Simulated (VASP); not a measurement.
# Ni (Im-3m) in VASP: a series of runs

The runs below take Ni through single point, with PBEsol.

Everything below comes from runs of VASP 6.6.1. Logs are shortened: lines on timing, memory, paths and dates and some standing lists are left out, and cuts for length are marked.

## 1. The cell of the first run

It takes space group Im-3m (No. 229, cubic). The conventional cell has a = 2.809 Å, b = 2.809 Å, c = 2.809 Å, α = 90.00°, β = 90.00°, γ = 90.00°. Within 3.2 Å of Ni (site symmetry m-3m) lie 14 Ni at 2.43 to 2.81 Å.

This isn't the form of Ni at room conditions, which is fcc.

## 2. Single point, PBEsol, collinear spin, ferromagnetic start (11.08 Å³/atom)

Contents of INCAR:

```
  PREC = Accurate
  ENCUT = 520
  EDIFF = 1E-7
  ISMEAR = 0
  SIGMA = 0.1
  LREAL = F
  LASPH = T
  NELM = 150
  ALGO = Normal
  ISIF = 2
  LWAVE = F
  LCHARG = F
  ISPIN = 2
  MAGMOM = 0.6
  LORBIT = 11
  LMAXMIX = 4
  GGA = PS
  NBANDS = 15
```

Contents of KPOINTS:

```
Automatic mesh
0
Gamma
  22 22 22
```

Contents of POSCAR:

```
Ni
1.0
   -1.4045551847      1.4045551847      1.4045551847
    1.4045551847     -1.4045551847      1.4045551847
    1.4045551847      1.4045551847     -1.4045551847
Ni
1
Direct
    0.0000000000      0.0000000000      0.0000000000
```

Potentials or basis: VASP PAW PBE potentials, release 64 (Ni).

Command:

```
$ cat potpaw_PBE.64/Ni/POTCAR > POTCAR
$ mpirun -np 1 vasp_std > vasp.out
```

OUTCAR:

```text
PREC = Accurate
   ENCUT = 520
   EDIFF = 1E-7
   ISMEAR = 0
   LREAL = F
   LASPH = T
   NELM = 150
   ISIF = 2
   ISPIN = 2
   LORBIT = 11
   GGA = PS

 ion  position               nearest neighbor table
   1  0.000  0.000  0.000-

  LATTYP: Found a body centered cubic cell.
 ALAT       =     2.8091103694

  Lattice vectors:

 A1 = (  -1.4045551847,   1.4045551847,   1.4045551847)
 A2 = (   1.4045551847,  -1.4045551847,   1.4045551847)
 A3 = (   1.4045551847,   1.4045551847,  -1.4045551847)

Analysis of symmetry for initial positions (statically):
=====================================================================
 Subroutine PRICEL returns:
 Original cell was already a primitive cell.

 Routine SETGRP: Setting up the symmetry group for a
 body centered cubic supercell.

 Subroutine GETGRP returns: Found 48 space group operations
 (whereof 48 operations were pure point group operations)
 out of a pool of 48 trial point group operations.

The static configuration has the point symmetry O_h .

Analysis of symmetry for dynamics (positions and initial velocities):
=====================================================================
 Subroutine PRICEL returns:
 Original cell was already a primitive cell.

 Routine SETGRP: Setting up the symmetry group for a
 body centered cubic supercell.

 Subroutine GETGRP returns: Found 48 space group operations
 (whereof 48 operations were pure point group operations)
 out of a pool of 48 trial point group operations.

The dynamic configuration has the point symmetry O_h .

Analysis of structural, dynamic, and magnetic symmetry:
=====================================================================
 Subroutine PRICEL returns:
 Original cell was already a primitive cell.

 Routine SETGRP: Setting up the symmetry group for a
 body centered cubic supercell.

 Subroutine GETGRP returns: Found 48 space group operations
 (whereof 48 operations were pure point group operations)
 out of a pool of 48 trial point group operations.

The overall configuration has the point symmetry O_h .

 Subroutine INISYM returns: Found 48 space group operations
 (whereof 48 operations are pure point group operations),
 and found     1 'primitive' translations

----------------------------------------------------------------------------------------

                                     Primitive cell

  volume of cell :      11.0835

  direct lattice vectors                    reciprocal lattice vectors
    -1.404555185  1.404555185  1.404555185     0.000000000  0.355984589  0.355984589
     1.404555185 -1.404555185  1.404555185     0.355984589  0.000000000  0.355984589
     1.404555185  1.404555185 -1.404555185     0.355984589  0.355984589  0.000000000

  length of vectors
     2.432760942  2.432760942  2.432760942     0.503438234  0.503438234  0.503438234

  position of ions in fractional coordinates (direct lattice)
     0.000000000  0.000000000  0.000000000

  ion indices of the primitive-cell ions
   primitive index   ion index
                 1           1

----------------------------------------------------------------------------------------

 KPOINTS: Automatic mesh

Automatic generation of k-mesh.
 Grid dimensions read from file:
 generate k-points for:   22   22   22

 Generating k-lattice:

  Cartesian coordinates                     Fractional coordinates (reciprocal lattice)
     0.000000000  0.016181118  0.016181118     0.045454545  0.000000000  0.000000000
     0.016181118  0.000000000  0.016181118     0.000000000  0.045454545  0.000000000
     0.016181118  0.016181118  0.000000000     0.000000000  0.000000000  0.045454545

  Length of vectors
     0.022883556  0.022883556  0.022883556

  Shift w.r.t. Gamma in fractional coordinates (k-lattice)
     0.000000000  0.000000000  0.000000000

 Subroutine IBZKPT returns following result:
 ===========================================

 Found    328 irreducible k-points:

 Following reciprocal coordinates:
            Coordinates               Weight
  0.000000  0.000000  0.000000      1.000000
  0.045455  0.000000  0.000000     12.000000
  0.090909  0.000000  0.000000     12.000000
  0.136364  0.000000  0.000000     12.000000
  0.181818  0.000000  0.000000     12.000000
  0.227273  0.000000  0.000000     12.000000
[... 16 lines left out ...]
  0.090909  0.090909  0.000000     24.000000
  0.136364  0.090909 -0.000000     48.000000
 [... further k-points ...]
   k-points           NKPTS =    328   k-points in BZ     NKDIM =    328   number of bands    NBANDS=     15
   number of dos      NEDOS =    301   number of ions     NIONS =      1
   total plane-waves  NPLWV =   5832
   dimension x,y,z NGX =    18 NGY =   18 NGZ =   18
   dimension x,y,z NGXF=    36 NGYF=   36 NGZF=   36
   ions per type =               1
   NGX,Y,Z   is equivalent  to a cutoff of  12.30, 12.30, 12.30 a.u.
   NGXF,Y,Z  is equivalent  to a cutoff of  24.60, 24.60, 24.60 a.u.
 SYSTEM =  unknown system
   PREC   = accura    normal or accurate (medium, high low for compatibility)
   ISTART =      0    job   : 0-new  1-cont  2-samecut
   ICHARG =      2    charge: 1-file 2-atom 10-const
   ISPIN  =      2    spin polarized calculation?
   LNONCOLLINEAR =      F non collinear calculations
   LSORBIT =      F    spin-orbit coupling
   LASPH  =      T    aspherical Exc in radial PAW
   ENCUT  =  520.0 eV  38.22 Ry    6.18 a.u.   4.52  4.52  4.52*2*pi/ulx,y,z
   NELM   =    150;   NELMIN=  2; NELMDL= -5     # of ELM steps
   EDIFF  = 0.1E-06   stopping-criterion for ELM
   LREAL  =      F    real-space projection
   EDIFFG = 0.1E-05   stopping-criterion for IOM
   NSW    =      0    number of steps for IOM
   IBRION =     -1    ionic relax: 0-MD 1-quasi-New 2-CG
   NFREE  =      0    steps in history (QN), initial steepest desc. (CG)
   ISIF   =      2    stress and relaxation
   ISYM   =      2    0-nonsym 1-usesym 2-fastsym
   POTIM  = 0.5000    time-step for ionic-motion
   TEBEG  =    0.0;   TEEND  =   0.0 temperature during run
   PSTRESS=    0.0 pullay stress
   NELECT =      10.0000    total number of electrons
   NUPDOWN=      -1.0000    fix difference up-down
   EMIN   =  10.00;   EMAX   =-10.00  energy-range for DOS
   EFERMI =   0.00;   METHOD = LEGACY
   ISMEAR =     0;   SIGMA  =   0.10  broadening in eV -4-tet -1-fermi 0-gaus
   EFERMI_NEDOS =   21; number of points for ismear=-14 and -15
   IALGO  =     38    algorithm
   IMIX   =      4    mixing-type and parameters
     AMIX     =   0.40;   BMIX     =  1.00
     AMIX_MAG =   1.60;   BMIX_MAG =  1.00
  volume/ion in A,a.u.               =      11.08        74.80
  Fermi-wavevector in a.u.,A,eV,Ry     =   1.581913  2.989383 34.047898  2.502450
  Thomas-Fermi vector in A             =   2.681916
   LORBIT       =     11    0 simple, 1 ext, 2 COOP (PROOUT), +10 PAW based schemes
   GGA     = PS    functional components
   LHFCALC =     F    Hartree Fock is set to
   AEXX    =    0.0000 exact exchange contribution
   IVDW    =     0    specifies the selected vdW correction
   LEPSILON=     F    determine dielectric tensor
   LRPA    =     F    only Hartree local field effects (RPA)
 spin polarized calculation
 Gauss-broadening in eV      SIGMA  =   0.10
  energy-cutoff  :      520.00
  volume of cell :       11.08
 maximum number of plane-waves:       321
   NGX =  9   NGY =  9   NGZ =  9

 number of electron      10.0000000 magnetization       0.6000000

 number of electron       9.9999982 magnetization       0.5496689

 Free energy of the ion-electron system (eV)
  ---------------------------------------------------
  ext. energy  EPLUGINS =         0.00000000
  ---------------------------------------------------
  free energy    TOTEN  =        -6.01545601 eV

  energy without entropy =       -6.00788350  energy(sigma->0) =       -6.01166976

 E-fermi :   8.7985     XC(G=0): -13.3201

 val. band max:        8.7980711061   @ k =  -0.3636   0.4091   0.0455
 cond. band min:       8.8007396913   @ k =   0.2727   0.0909   0.0455
 fundamental gap:      0.0026685852
 Fermi energy:         8.7984507622

 spin component 1

 k-point     1 :       0.0000    0.0000    0.0000
  band No.  band energies     occupation
      1      -0.0017      1.00000
      2       6.5649      1.00000
      3       6.5649      1.00000
      4       6.5649      1.00000
      5       7.9490      1.00000
      6       7.9490      1.00000
      7      35.0433      0.00000
      8      35.0433      0.00000
      9      35.0433      0.00000
     10      39.8030      0.00000
     11      39.8030      0.00000
     12      40.5826      0.00000
     13      40.5826      0.00000
     14      40.5826      0.00000
     15      41.4354      0.00000

 k-point     2 :       0.0455    0.0000    0.0000
  band No.  band energies     occupation
      1       0.0829      1.00000
      2       6.5458      1.00000
      3       6.5639      1.00000
      4       6.6029      1.00000
      5       7.9293      1.00000
      6       7.9505      1.00000
      7      34.2852      0.00000
      8      34.8825      0.00000
      9      34.9120      0.00000
     10      38.8784      0.00000
     11      39.0968      0.00000
     12      39.1743      0.00000
     13      40.3928      0.00000
     14      41.7316      0.00000
     15      41.8983      0.00000
[... 365 lines left out ...]
      3       6.4609      1.00000
      4       7.0268      1.00000
      5       7.7630      1.00000
      6       7.9844      1.00000
      7      29.9385      0.00000
      8      30.9825      0.00000
      9      34.3654      0.00000
     10      35.1178      0.00000
     11      37.8753      0.00000
     12      39.0971      0.00000
     13      42.4420      0.00000
     14      42.9668      0.00000
     15      46.9894      0.00000

 k-point    24 :       0.1364    0.0909   -0.0000
  band No.  band energies     occupation
      1       1.5324      1.00000
      2       6.3020      1.00000
      3       6.4047      1.00000
      4       7.2801      1.00000
      5       7.7051      1.00000
      6       8.0106      1.00000
      7      27.9011      0.00000
      8      29.6240      0.00000
      9      33.0379      0.00000
     10      34.9890      0.00000
     11      38.0409      0.00000
     12      39.1415      0.00000
     13      43.4877      0.00000
     14      44.0576      0.00000
     15      48.2397      0.00000

 [... further k-points ...]

 spin component 2

 k-point     1 :       0.0000    0.0000    0.0000
  band No.  band energies     occupation
      1      -0.0001      1.00000
      2       7.2100      1.00000
      3       7.2100      1.00000
      4       7.2100      1.00000
      5       8.4484      1.00000
      6       8.4484      1.00000
      7      34.9678      0.00000
      8      34.9678      0.00000
      9      34.9678      0.00000
     10      39.7595      0.00000
     11      39.7595      0.00000
     12      40.7554      0.00000
     13      40.7554      0.00000
     14      40.7554      0.00000
     15      41.5902      0.00000

 k-point     2 :       0.0455    0.0000    0.0000
  band No.  band energies     occupation
      1       0.0845      1.00000
      2       7.1896      1.00000
      3       7.2081      1.00000
      4       7.2492      1.00000
      5       8.4276      1.00000
      6       8.4499      1.00000
      7      34.2324      0.00000
      8      34.8110      0.00000
      9      34.8498      0.00000
     10      38.9083      0.00000
     11      39.2280      0.00000
     12      39.3423      0.00000
     13      40.3879      0.00000
     14      41.8746      0.00000
     15      41.9938      0.00000
[... 365 lines left out ...]
      3       7.0860      1.00000
      4       7.6854      1.00000
      5       8.2594      1.00000
      6       8.4875      0.99999
      7      29.9717      0.00000
      8      31.0348      0.00000
      9      34.4941      0.00000
     10      35.0825      0.00000
     11      37.9174      0.00000
     12      39.1846      0.00000
     13      42.5467      0.00000
     14      42.9717      0.00000
     15      47.1367      0.00000

 k-point    24 :       0.1364    0.0909   -0.0000
  band No.  band energies     occupation
      1       1.5405      1.00000
      2       6.9228      1.00000
      3       7.0108      1.00000
      4       7.9448      1.00000
      5       8.2079      1.00000
      6       8.5157      0.99997
      7      27.9721      0.00000
      8      29.6880      0.00000
      9      33.1511      0.00000
     10      34.9769      0.00000
     11      38.0891      0.00000
     12      39.2141      0.00000
     13      43.5792      0.00000
     14      44.0714      0.00000
     15      48.3817      0.00000

 [... further k-points ...]

------------------------ aborting loop because EDIFF is reached ----------------------------------------

  FORCE on cell =-STRESS in cart. coord.  units (eV):
  Direction    XX          YY          ZZ          XY          YZ          ZX
  --------------------------------------------------------------------------------------
  -------------------------------------------------------------------------------------
  Total       -0.7685867     -0.7685867     -0.7685867     -0.0000000      0.0000000     -0.0000000
  in kB     -111.1033169   -111.1033169   -111.1033169     -0.0000000      0.0000000     -0.0000000
  external PRESSURE =    -111.1033169 kB  Pullay stress =       0.0000000 kB

 VOLUME and BASIS-vectors are now :
 -----------------------------------------------------------------------------
  energy-cutoff  :      520.00
  volume of cell :       11.08
      direct lattice vectors                 reciprocal lattice vectors
    -1.404555185  1.404555185  1.404555185     0.000000000  0.355984589  0.355984589
     1.404555185 -1.404555185  1.404555185     0.355984589  0.000000000  0.355984589
     1.404555185  1.404555185 -1.404555185     0.355984589  0.355984589  0.000000000

 POSITION                                       TOTAL-FORCE (eV/Angst)
 -----------------------------------------------------------------------------------
      0.00000      0.00000      0.00000         0.000000     -0.000000      0.000000
 -----------------------------------------------------------------------------------
    total drift:                                0.000000      0.000000      0.000000

  FREE ENERGIE OF THE ION-ELECTRON SYSTEM (eV)
  ---------------------------------------------------
  free  energy   TOTEN  =        -6.0154560120 eV

  energy  without entropy=       -6.0078835003  energy(sigma->0) =       -6.01166976

 total charge

# of ion       s       p       d       tot
------------------------------------------
    1        0.486   0.477   8.322   9.285

 magnetization (x)

# of ion       s       p       d       tot
------------------------------------------
    1       -0.004  -0.016   0.577   0.557
```

Run time: 47 s. Hardware: 1 thread of Intel Xeon 6975P-C (Granite Rapids), shared host; peak memory 0.19 GiB.

Results:

```
Free energy                                           : -6.0155 eV
Pressure                                              : -11.1 GPa
Net moment                                            : 0.55 μB per cell
Site moments                                          : Ni +0.56 μB
Valence electrons inside the program's atomic spheres : Ni 9.29
```

Levels at points of the mesh, in eV from the Fermi level:
Spin up:
```csv
k point,band 1,band 2,band 3,band 4,band 5,band 6,band 7,band 8,band 9,band 10
"(0.00, 0.00, 0.00)",-8.80,-2.23,-2.23,-2.23,-0.85,-0.85,26.24,26.24,26.24,31.00
"(0.50, 0.00, 0.00)",-4.51,-3.13,-0.93,-0.70,-0.05,0.27,6.33,18.92,19.71,23.48
"(0.50, 0.50, 0.50)",-4.07,-4.07,-0.26,-0.26,-0.26,9.62,9.62,9.62,15.48,15.48
```
Spin down:
| k point | band 2 | band 3 | band 4 | band 5 | band 6 | band 7 | band 8 | band 9 |
| --- | --- | --- | --- | --- | --- | --- | --- | --- |
| (0.00, 0.00, 0.00) | -1.59 | -1.59 | -1.59 | -0.35 | -0.35 | 26.17 | 26.17 | 26.17 |
| (0.50, 0.00, 0.00) | -2.54 | -0.37 | -0.19 | 0.25 | 0.69 | 6.67 | 18.87 | 19.81 |
| (0.50, 0.50, 0.50) | -3.73 | 0.46 | 0.46 | 0.46 | 9.66 | 9.66 | 9.66 | 15.61 |

Caveat: the cell stands under tension; the PAW data sets were made with another functional, which shifts forces and pressure a little.

## 3. Single point, PBEsol, collinear spin, ferromagnetic start (11.50 Å³/atom)

This run uses another cell than the first one, of 11.50 Å³/atom.

Contents of INCAR:

```
  PREC = Accurate
  ENCUT = 520
  EDIFF = 1E-6
  ISMEAR = 0
  SIGMA = 0.1
  LREAL = False
  LASPH = True
  NELM = 150
  ALGO = Normal
  ISIF = 2
  LWAVE = False
  LCHARG = False
  ISPIN = 2
  MAGMOM = 0.6
  LORBIT = 11
  LMAXMIX = 4
  GGA = PS
  NBANDS = 15
```

KPOINTS is that of step 2.

Contents of POSCAR:

```
Ni
1.0
   -1.4220048595      1.4220048595      1.4220048595
    1.4220048595     -1.4220048595      1.4220048595
    1.4220048595      1.4220048595     -1.4220048595
Ni
1
Direct
    0.0000000000      0.0000000000      0.0000000000
```

Potentials or basis: VASP PAW PBE potentials, release 64 (Ni).

Command:

```
$ cat potpaw_PBE.64/Ni/POTCAR > POTCAR
$ mpirun -np 1 vasp_std > vasp.out
```

It took 42 s on 1 thread of Intel Xeon 6975P-C (Granite Rapids), shared host; peak memory 0.19 GiB.

The run converged. Its results:

```
Free energy                                           : -5.9790 eV
Pressure                                              : -16.6 GPa
Net moment                                            : 0.57 μB per cell
Site moments                                          : Ni +0.58 μB
Valence electrons inside the program's atomic spheres : Ni 9.22
```

Levels at points of the mesh, in eV from the Fermi level:
Spin up:
| k point | band 2 | band 3 | band 4 | band 5 | band 6 | band 7 | band 8 | band 9 |
| --- | --- | --- | --- | --- | --- | --- | --- | --- |
| (0.00, 0.00, 0.00) | -2.16 | -2.16 | -2.16 | -0.84 | -0.84 | 25.85 | 25.85 | 25.85 |
| (0.50, 0.00, 0.00) | -3.00 | -0.93 | -0.71 | -0.10 | 0.31 | 6.05 | 18.57 | 19.17 |
| (0.50, 0.50, 0.50) | -3.88 | -0.30 | -0.30 | -0.30 | 9.39 | 9.39 | 9.39 | 15.12 |
Spin down:
```tsv
k point	band 2	band 3	band 4	band 5	band 6	band 7	band 8	band 9
(0.00, 0.00, 0.00)	-1.50	-1.50	-1.50	-0.33	-0.33	25.77	25.77	25.77
(0.50, 0.00, 0.00)	-2.40	-0.35	-0.18	0.29	0.66	6.39	18.53	19.27
(0.50, 0.50, 0.50)	-3.52	0.45	0.45	0.45	9.43	9.43	9.43	15.25
```

Caveat: the cell stands under tension; the PAW data sets were made with another functional, which shifts forces and pressure a little.
